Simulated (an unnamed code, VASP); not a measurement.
**Na2Ru: VASP beside the unnamed code**

The input INCAR:

```
SYSTEM = Na2Ru
ALGO = Normal
EDIFF = 1E-6
EDIFFG = -0.04
ENCUT = 600
GGA = PE
IBRION = 2
ISIF = 3
ISMEAR = 0
LASPH = .TRUE.
LCHARG = .FALSE.
LREAL = .FALSE.
LWAVE = .FALSE.
NELM = 80
NSW = 90
PREC = Accurate
SIGMA = 0.1
```

The input KPOINTS:

```
k-points
0
G
  6 4 4
  0 0 0
```

File POSCAR:

```
Na2Ru
1.0
    3.2787415200      0.0000000000      0.0000000000
    0.0000000000      4.6368407300      0.0000000000
    0.0000000000      0.0000000000      6.5574830500
Na Ru
2 1
Direct
    0.0000000000      0.0000000000      0.7500000000
    0.0000000000      0.0000000000      0.2500000000
    0.5000000000      0.5000000000      0.5000000000
```

Input for the unnamed code:

```yaml
crystal:
  lattice:
    - [3.27874152, 0.0, 0.0]
    - [0.0, 4.63684073, 0.0]
    - [0.0, 0.0, 6.55748305]
  atoms:
    - { symbol: Na, position: [0.0, 0.0, 0.75] }
    - { symbol: Na, position: [0.0, 0.0, 0.25] }
    - { symbol: Ru, position: [0.5, 0.5, 0.5] }
basis:
  ecutwfc: 420
kpoints:
  mp_grid: { grid: [6, 4, 4] }
hamiltonian:
  xc: pbe
scf:
  occupations: { method: gaussian, width: 0.1 }
  lower_state_search: "off"
output:
  forces: true
  stress: true
  eigenvalues: true
relax:
  adjacent_minimum: "off"
  f_tol: 0.04
  max_steps: 70
  cell: { stress_tol: 0.4 }
```

Change from the starting cell: ordered superstructure of fcc with vacancies (Pmmm, No. 47).

Alike in both runs: task relaxation of cell and atoms; functional PBE; k mesh 6 × 4 × 4; occupations gaussian, width 0.1 eV; no spin polarisation.

|  | VASP | unnamed code |
| --- | --- | --- |
| version | VASP 6.6.1 | unnamed code |
| potentials or method | VASP PAW PBE potentials, release 64 (Na_pv, Ru_pv), cutoff 600 eV | scalar-relativistic, plane waves, PAW |
| valence electrons in the cell | 28 | 34 |

```csv
,VASP,unnamed code,unnamed code less VASP
"gap on the k mesh at the Fermi level, each at its own relaxed structure (eV)",none,none,-
relaxed volume (Å³/atom),20.08,20.17,+0.090
relaxed length of the cell vector where the two differ most in proportion (Å),8.247,8.282,+0.0349
```

A gap of «none» marks a metal or a gap that the smearing closes. VASP's potentials hold 28 valence electrons a cell and the unnamed code's 34, so a difference there can come from the potentials and not from the codes.

Noted on VASP's run: the volume moved by over 15 %.

Run times:

- unnamed code: 79 s of wall time on 1 thread of an Arm Neoverse V1, started by `dft run input.yaml --threads 1 --pin off --max-ram 2048MiB --backend cpu --events-out ev --progress --plain --runs-dir out`.

Each time is that of a single run on a host shared with other jobs, which can slow it. The unnamed code's time covers its whole relaxation, of 21 steps. The unnamed code was a development build.
